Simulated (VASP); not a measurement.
Wanted: the native input for a VASP 6.6.1 run.

| Quantity | Value |
| --- | --- |
| Task | single point |
| Functional | PBE |
| Potentials or basis | VASP PAW PBE potentials, release 64 (Ba_sv, Zr_sv, O) |
| Cutoff | 600 eV |
| k mesh | 3 × 3 × 3 |
| Occupations | gaussian, width 0.15 eV |
| Spin | no spin polarisation |
| Dipole correction | no |
| Further INCAR settings | ALGO = Normal; EDIFF = 1e-06; NBANDS = 42 |

The structure of BaZr2O5 lies in POSCAR:

```
BaZr2O5
1.0
    4.8106965910      0.0000000000      0.0000000000
    0.0000000000      4.8106965910      0.0000000000
    0.0000000000      0.0000000000      6.4060875720
Ba Zr O
1 2 5
Direct
    0.5000000000      0.5000000000      0.5000000000
    0.0000000000      0.0000000000      0.2995629001
    0.0000000000      0.0000000000      0.7004370999
    0.0000000000      0.5000000000      0.5000000000
    0.5000000000      0.0000000000      0.5000000000
    0.5000000000      0.5000000000      0.1070718064
    0.5000000000      0.5000000000      0.8929281936
    0.0000000000      0.0000000000      0.0000000000
```

The cell was generated, and may not be a known phase.

The input as run:

INCAR

```
SYSTEM = BaZr2O5
PREC = Accurate
ENCUT = 600
EDIFF = 1E-6
ISMEAR = 0
SIGMA = 0.15
LREAL = .FALSE.
LASPH = .TRUE.
NELM = 120
ALGO = Normal
ISIF = 2
LWAVE = .FALSE.
LCHARG = .FALSE.
GGA = PE
NBANDS = 42
GGA_COMPAT = .FALSE.
```

KPOINTS

```
Automatic mesh
0
G
  3 3 3
  0 0 0
```

Potentials or basis: VASP PAW PBE potentials, release 64 (Ba_sv, Zr_sv, O).

Run with:

```console
$ cat potpaw_PBE.64/Ba_sv/POTCAR potpaw_PBE.64/Zr_sv/POTCAR potpaw_PBE.64/O/POTCAR > POTCAR
$ mpirun -np 1 vasp_std > vasp.out
```

It gave:

```yaml
Pressure: 1.5 GPa
Largest_force: 0.199 eV/Å
Band_gap_on_the_k_mesh: zero (bands 32 and 33 overlap by 0.34 eV)
```

Caveat: the k points lie up to 0.44 Å⁻¹ apart; spin-orbit coupling is left out, which moves the levels of the heavy elements.

Wall time 110 s on 1 thread of Intel Xeon 8481C, with other jobs on the host, peak memory 0.3 GiB.
